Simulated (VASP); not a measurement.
# SbPd3 (P1) in VASP: notebook

The runs below take SbPd3 through single point, with LDA.

Everything below comes from runs of VASP 6.6.1. Logs are shortened: lines on timing, memory, paths and dates and some standing lists are left out, and cuts for length are marked.

### 1 The cell of the first run

The typed cell holds 4 atoms: a = 4.542 Å, b = 4.582 Å, c = 4.383 Å, α = 60.33°, β = 62.18°, γ = 58.03°.

### 2 Single point, LDA

INCAR

```
SYSTEM = SbPd3
ALGO = Normal ; EDIFF = 1E-6
ENCUT = 520 ; GGA = CA
ISIF = 2 ; ISMEAR = -1
LASPH = .True. ; LCHARG = .True.
LELF = .True. ; LREAL = .False.
LVHAR = .True. ; LWAVE = .False.
NBANDS = 26 ; NELM = 80
PREC = Accurate ; SIGMA = 0.1
```

KPOINTS

```
k-points
0
Gamma
  4 4 4
  0 0 0
```

POSCAR

```
SbPd3
1.0
   -0.0252000000      3.0739100000      3.3442500000
    3.1556400000     -0.0028600000      3.3219100000
    3.1509600000      3.0468900000      0.0018200000
Sb Pd
1 3
Direct
    0.4995600000      0.4978600000      0.5025400000
    0.7512089741      0.7466474393      0.7488133103
    0.2459100000      0.2551300000      0.2491000000
    0.9976200000      0.0051100000      0.9980000000
```

Potentials or basis: VASP PAW LDA potentials, release 64 (Sb, Pd).

Command:

```bash
$ cat potpaw_LDA.64/Sb/POTCAR potpaw_LDA.64/Pd/POTCAR > POTCAR
$ mpirun -np 1 vasp_std > vasp.out
```

OUTCAR:

```text
SYSTEM = SbPd3
   EDIFF = 1E-6
   ENCUT = 520
   GGA = CA
   ISIF = 2
   ISMEAR = -1
   LASPH = .True.
   LREAL = .False.
   NELM = 80
   PREC = Accurate

 ion  position               nearest neighbor table
   1  0.500  0.498  0.503-   3 2.74   2 2.74   3 2.75   2 2.76   2 2.77   3 2.77   2 2.78   3 2.78
                             4 3.04   4 3.08   4 3.16   4 3.17   4 3.31   4 3.35
   2  0.751  0.747  0.749-   4 2.73   1 2.74   4 2.76   1 2.76   1 2.77   4 2.77   1 2.78   4 2.79
                             3 3.05   3 3.08   3 3.14   3 3.19   3 3.32   3 3.34
   3  0.246  0.255  0.249-   1 2.74   4 2.75   4 2.75   1 2.75   4 2.76   1 2.77   1 2.78   4 2.79
                             2 3.05   2 3.08   2 3.14   2 3.19   2 3.32   2 3.34
   4  0.998  0.005  0.998-   2 2.73   3 2.75   3 2.75   2 2.76   3 2.76   2 2.77   3 2.79   2 2.79
                             1 3.04   1 3.08   1 3.16   1 3.17   1 3.31   1 3.35

  LATTYP: Found a triclinic cell.
 ALAT       =     4.4254667340
 B/A-ratio  =     1.4307877864
 C/A-ratio  =     1.0186980026
 COS(alpha) =     0.0018437569
 COS(beta)  =     0.4673508814
 COS(gamma) =     0.7220434870

  Lattice vectors:

 A1 = (   3.1808400000,  -3.0767700000,  -0.0223400000)
 A2 = (   6.3318000000,  -0.0298800000,  -0.0205200000)
 A3 = (   0.0046800000,  -3.0497500000,   3.3200900000)

Analysis of symmetry for initial positions (statically):
=====================================================================
 Subroutine PRICEL returns:
 Original cell was already a primitive cell.

 Routine SETGRP: Setting up the symmetry group for a
 triclinic supercell.

 Subroutine GETGRP returns: Found  1 space group operations
 (whereof  1 operations were pure point group operations)
 out of a pool of  2 trial point group operations.

The static configuration has the point symmetry C_1 .

Analysis of symmetry for dynamics (positions and initial velocities):
=====================================================================
 Subroutine PRICEL returns:
 Original cell was already a primitive cell.

 Routine SETGRP: Setting up the symmetry group for a
 triclinic supercell.

 Subroutine GETGRP returns: Found  1 space group operations
 (whereof  1 operations were pure point group operations)
 out of a pool of  2 trial point group operations.

The dynamic configuration has the point symmetry C_1 .

 Subroutine INISYM returns: Found  1 space group operations
 (whereof  1 operations are pure point group operations),
 and found     1 'primitive' translations

----------------------------------------------------------------------------------------

                                     Primitive cell

  volume of cell :      64.5974

  direct lattice vectors                    reciprocal lattice vectors
    -0.025200000  3.073910000  3.344250000    -0.156685910  0.161948704  0.148982814
     3.155640000 -0.002860000  3.321910000     0.157652943 -0.163128033  0.151129176
     3.150960000  3.046890000  0.001820000     0.158223393  0.164665516 -0.150162143

  length of vectors
     4.542418496  4.581829115  4.383159922     0.270136513  0.272589863  0.273309428

  position of ions in fractional coordinates (direct lattice)
     0.499560000  0.497860000  0.502540000
     0.751208974  0.746647439  0.748813310
     0.245910000  0.255130000  0.249100000
     0.997620000  0.005110000  0.998000000

  ion indices of the primitive-cell ions
   primitive index   ion index
                 1           1
                 2           2
                 3           3
                 4           4

----------------------------------------------------------------------------------------

 KPOINTS: k-points

Automatic generation of k-mesh.
 Grid dimensions read from file:
 generate k-points for:    4    4    4

 Generating k-lattice:

  Cartesian coordinates                     Fractional coordinates (reciprocal lattice)
    -0.039171478  0.040487176  0.037245703     0.250000000 -0.000000000  0.000000000
     0.039413236 -0.040782008  0.037782294     0.000000000  0.250000000 -0.000000000
     0.039555848  0.041166379 -0.037540536     0.000000000  0.000000000  0.250000000

  Length of vectors
     0.067534128  0.068147466  0.068327357

  Shift w.r.t. Gamma in fractional coordinates (k-lattice)
     0.000000000  0.000000000  0.000000000

 Subroutine IBZKPT returns following result:
 ===========================================

 Found     36 irreducible k-points:

 Following reciprocal coordinates:
            Coordinates               Weight
  0.000000  0.000000  0.000000      1.000000
  0.250000  0.000000  0.000000      2.000000
  0.500000  0.000000  0.000000      1.000000
  0.000000  0.250000 -0.000000      2.000000
  0.250000  0.250000 -0.000000      2.000000
  0.500000  0.250000  0.000000      2.000000
[... 16 lines left out ...]
 -0.000000 -0.250000  0.250000      2.000000
  0.250000 -0.250000  0.250000      2.000000
 [... further k-points ...]
   k-points           NKPTS =     36   k-points in BZ     NKDIM =     36   number of bands    NBANDS=     26
   number of dos      NEDOS =    301   number of ions     NIONS =      4
   total plane-waves  NPLWV =  46656
   dimension x,y,z NGX =    36 NGY =   36 NGZ =   36
   dimension x,y,z NGXF=    72 NGYF=   72 NGZF=   72
   ions per type =               1   3
   NGX,Y,Z   is equivalent  to a cutoff of  13.18, 13.06, 13.65 a.u.
   NGXF,Y,Z  is equivalent  to a cutoff of  26.35, 26.12, 27.31 a.u.
 SYSTEM =  SbPd3
   PREC   = accura    normal or accurate (medium, high low for compatibility)
   ISTART =      0    job   : 0-new  1-cont  2-samecut
   ICHARG =      2    charge: 1-file 2-atom 10-const
   ISPIN  =      1    spin polarized calculation?
   LNONCOLLINEAR =      F non collinear calculations
   LSORBIT =      F    spin-orbit coupling
   LASPH  =      T    aspherical Exc in radial PAW
   ENCUT  =  520.0 eV  38.22 Ry    6.18 a.u.   8.45  8.52  8.15*2*pi/ulx,y,z
   NELM   =     80;   NELMIN=  2; NELMDL= -5     # of ELM steps
   EDIFF  = 0.1E-05   stopping-criterion for ELM
   LREAL  =      F    real-space projection
   EDIFFG = 0.1E-04   stopping-criterion for IOM
   NSW    =      0    number of steps for IOM
   IBRION =     -1    ionic relax: 0-MD 1-quasi-New 2-CG
   NFREE  =      0    steps in history (QN), initial steepest desc. (CG)
   ISIF   =      2    stress and relaxation
   ISYM   =      2    0-nonsym 1-usesym 2-fastsym
   POTIM  = 0.5000    time-step for ionic-motion
   TEBEG  =    0.0;   TEEND  =   0.0 temperature during run
   PSTRESS=    0.0 pullay stress
   NELECT =      35.0000    total number of electrons
   NUPDOWN=      -1.0000    fix difference up-down
   EMIN   =  10.00;   EMAX   =-10.00  energy-range for DOS
   EFERMI =   0.00;   METHOD = LEGACY
   ISMEAR =    -1;   SIGMA  =   0.10  broadening in eV -4-tet -1-fermi 0-gaus
   EFERMI_NEDOS =   21; number of points for ismear=-14 and -15
   IALGO  =     38    algorithm
   IMIX   =      4    mixing-type and parameters
     AMIX     =   0.40;   BMIX     =  1.00
     AMIX_MAG =   1.60;   BMIX_MAG =  1.00
  volume/ion in A,a.u.               =      16.15       108.98
  Fermi-wavevector in a.u.,A,eV,Ry     =   1.334625  2.522075 24.235017  1.781223
  Thomas-Fermi vector in A             =   2.463392
   LORBIT       =      0    0 simple, 1 ext, 2 COOP (PROOUT), +10 PAW based schemes
   GGA     = CA    functional components
   LHFCALC =     F    Hartree Fock is set to
   AEXX    =    0.0000 exact exchange contribution
   IVDW    =     0    specifies the selected vdW correction
   LEPSILON=     F    determine dielectric tensor
   LRPA    =     F    only Hartree local field effects (RPA)
 non-spin polarized calculation
  energy-cutoff  :      520.00
  volume of cell :       64.60
 maximum number of plane-waves:      1763
 NGX is ok and might be reduce to    36
   NGX = 17   NGY = 17   NGZ = 17

 number of electron      35.0000001 magnetization

 Free energy of the ion-electron system (eV)
  ---------------------------------------------------
  ext. energy  EPLUGINS =         0.00000000
  ---------------------------------------------------
  free energy    TOTEN  =       -25.80169982 eV

  energy without entropy =      -25.72123973  energy(sigma->0) =      -25.76146977

 E-fermi :  10.8167     XC(G=0): -12.9039

 val. band max:       10.7880164660   @ k =   0.2500   0.0000   0.2500
 cond. band min:      10.8326312442   @ k =   0.2500   0.2500   0.5000
 fundamental gap:      0.0446147782
 Fermi energy:        10.8167259905

 k-point     1 :       0.0000    0.0000    0.0000
  band No.  band energies     occupation
      1      -0.9643      2.00000
      2       5.4210      2.00000
      3       5.4779      2.00000
      4       5.5202      2.00000
      5       5.8894      2.00000
      6       5.9729      2.00000
[... 18 lines left out ...]
     25      17.9566      0.00000
     26      18.2507      0.00000

 k-point     2 :       0.2500    0.0000    0.0000
  band No.  band energies     occupation
      1      -0.4610      2.00000
      2       4.8930      2.00000
      3       5.3822      2.00000
      4       5.4117      2.00000
      5       6.4812      2.00000
      6       6.4883      2.00000
[... 18 lines left out ...]
     25      18.9491      0.00000
     26      19.1880      0.00000

 k-point     3 :       0.5000    0.0000    0.0000
  band No.  band energies     occupation
      1       0.1995      2.00000
      2       4.1654      2.00000
      3       5.4798      2.00000
      4       5.5229      2.00000
      5       6.6779      2.00000
      6       6.7503      2.00000
[... 572 lines left out ...]
 k-point    23 :      -0.0000   -0.2500    0.2500
  band No.  band energies     occupation
      1       0.1098      2.00000
      2       4.6418      2.00000
      3       5.4254      2.00000
      4       5.6650      2.00000
      5       6.4033      2.00000
      6       6.7723      2.00000
[... 18 lines left out ...]
     25      20.5885      0.00000
     26      20.7108      0.00000

 k-point    24 :       0.2500   -0.2500    0.2500
  band No.  band energies     occupation
      1       0.2985      2.00000
      2       4.4817      2.00000
      3       5.5046      2.00000
      4       5.9404      2.00000
      5       6.5224      2.00000
      6       6.7732      2.00000
[... 18 lines left out ...]
     25      20.8996      0.00000
     26      21.3971      0.00000

 [... further k-points ...]

------------------------ aborting loop because EDIFF is reached ----------------------------------------

  FORCE on cell =-STRESS in cart. coord.  units (eV):
  Direction    XX          YY          ZZ          XY          YZ          ZX
  --------------------------------------------------------------------------------------
  -------------------------------------------------------------------------------------
  Total       -1.9681276     -2.3016749     -2.3867781      0.1839599     -0.2234078      0.1818348
  in kB      -48.8145080    -57.0873198    -59.1980913      4.5626685     -5.5410742      4.5099594
  external PRESSURE =     -55.0333064 kB  Pullay stress =       0.0000000 kB

 VOLUME and BASIS-vectors are now :
 -----------------------------------------------------------------------------
  energy-cutoff  :      520.00
  volume of cell :       64.60
      direct lattice vectors                 reciprocal lattice vectors
    -0.025200000  3.073910000  3.344250000    -0.156685910  0.161948704  0.148982814
     3.155640000 -0.002860000  3.321910000     0.157652943 -0.163128033  0.151129176
     3.150960000  3.046890000  0.001820000     0.158223393  0.164665516 -0.150162143

 POSITION                                       TOTAL-FORCE (eV/Angst)
 -----------------------------------------------------------------------------------
      3.14196      3.06536      3.32541        -0.012128     -0.065084      0.030455
      4.69670      4.58857      4.99389         0.130984     -0.048459      0.040664
      1.58381      1.51416      1.67036        -0.046522      0.066166      0.011951
      3.13564      6.10738      3.35508        -0.072334      0.047377     -0.083070
 -----------------------------------------------------------------------------------
    total drift:                                0.000060     -0.000076      0.000018

  FREE ENERGIE OF THE ION-ELECTRON SYSTEM (eV)
  ---------------------------------------------------
  free  energy   TOTEN  =       -25.8016998243 eV

  energy  without entropy=      -25.7212397257  energy(sigma->0) =      -25.76146977
```

It took 94 s on 1 thread of AMD EPYC 7R43 (Zen 3), shared host; peak memory 0.17 GiB.

Results:

- Free energy: -25.8017 eV
- Pressure: -5.5 GPa
- Largest force: 0.145 eV/Å
- Band gap on the k mesh: zero (an odd number of electrons rules out a gap without spin polarisation)

Forces on the atoms (eV/Å):
```
Sb  -0.012 -0.065  0.030
Pd   0.131 -0.048  0.041
Pd  -0.047  0.066  0.012
Pd  -0.072  0.047 -0.083
```

Levels at points of the mesh, in eV from the Fermi level:
| k point | band 15 | band 16 | band 17 | band 18 | band 19 | band 20 |
| --- | --- | --- | --- | --- | --- | --- |
| (0.00, 0.00, 0.00) | -1.30 | -1.23 | -0.05 | 1.88 | 2.38 | 2.55 |
| (0.50, 0.00, 0.00) | -1.48 | -1.30 | -1.06 | 1.46 | 2.34 | 2.60 |
| (0.00, 0.50, 0.00) | -1.50 | -1.26 | -1.01 | 1.35 | 2.24 | 2.63 |
| (0.50, 0.50, 0.00) | -1.49 | -1.48 | -1.26 | -1.01 | -0.93 | 2.58 |
| (0.00, 0.00, 0.50) | -1.52 | -1.26 | -1.07 | 1.39 | 2.29 | 2.57 |
| (0.50, 0.00, 0.50) | -1.74 | -1.55 | -1.21 | -1.10 | -0.56 | 2.03 |
| (0.00, 0.50, 0.50) | -1.72 | -1.31 | -1.19 | -1.00 | -0.92 | 2.24 |
| (0.50, 0.50, 0.50) | -1.50 | -1.25 | -1.09 | 1.40 | 2.28 | 2.54 |

Caveat: the k points lie up to 0.43 Å⁻¹ apart, too coarse for converged energies and pressures of a metal; spin-orbit coupling is left out, which moves the levels of the heavy elements.

(Part 1 of 3 ends here.)
